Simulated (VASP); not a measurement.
Here is a VASP 6.6.1 calculation.

Contents of INCAR:

```
PREC = Accurate
ENCUT = 600
EDIFF = 1E-6
ISMEAR = 0
SIGMA = 0.1
LREAL = False
LASPH = True
NELM = 120
ALGO = Normal
ISIF = 2
LWAVE = False
LCHARG = False
GGA = PE
NBANDS = 14
GGA_COMPAT = False
```

File KPOINTS:

```
regular mesh
0
Gamma
  14 14 14
```

The input POSCAR:

```
ReS
1.0
    0.0000000000      2.6013323207      2.6013323207
    2.6013323207      0.0000000000      2.6013323207
    2.6013323207      2.6013323207      0.0000000000
Re S
1 1
Direct
    0.0000000000      0.0000000000      0.0000000000
    0.5000000000      0.5000000000      0.5000000000
```

Potentials or basis: VASP PAW PBE potentials, release 64 (Re, S).

Launch:

```bash
$ cat potpaw_PBE.64/Re/POTCAR potpaw_PBE.64/S/POTCAR > POTCAR
$ mpirun -np 1 vasp_std > vasp.out
```

(1) What does it give for the pressure?

(2) Estimate the band gap on the k mesh.

Answers

(1) -21.6 GPa.

(2) zero (an odd number of electrons rules out a gap without spin polarisation).

Caveat: the cell stands under tension; spin-orbit coupling is left out, which moves the levels of the heavy elements; an odd number of electrons without spin polarisation forces a metal; a magnetic or distorted state may lie lower.

Run time: the PBE single point behind this (2 atoms in its input) took 64 s (wall time) on one MPI rank of Intel Xeon 8481C. The host was shared with other jobs, which can slow a run.
